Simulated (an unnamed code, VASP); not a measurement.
## K: VASP beside the unnamed code

```xyz
8
Lattice="8.0474 0.0000 0.0000 0.0000 8.0474 0.0000 0.0000 0.0000 8.0474" Properties=species:S:1:pos:R:3 pbc="T T T"
K     8.0474    0.0000    8.0474
K     4.0237    4.0237    4.0237
K     2.0118    8.0474    4.0237
K     6.0355    8.0474    4.0237
K     4.0237    2.0118    8.0474
K     4.0237    6.0355    8.0474
K     0.0000    4.0237    2.0118
K     0.0000    4.0237    6.0355
```

Alike in both runs: functional LDA; k mesh 3 × 3 × 3; occupations fermi-dirac, width 0.1 eV; no spin polarisation.

The unnamed code relaxed the structure, and its values are those at the end. VASP's run is a single point on that final structure, the one shown.

|  | VASP | unnamed code |
| --- | --- | --- |
| version | VASP 6.6.1 | unnamed code |
| potentials or method | VASP PAW LDA potentials, release 64 (K_sv), cutoff 520 eV | plane waves (420 eV) with PAW, scalar-relativistic |
| valence electrons in the cell | 72 | 72 |

|  | VASP | unnamed code | unnamed code less VASP |
| --- | --- | --- | --- |
| pressure (GPa) | 0.0 | 0.0 | +0.01 |

LDA's correlation is that of Perdew and Zunger in VASP and of Perdew and Wang (1992) in the unnamed code.
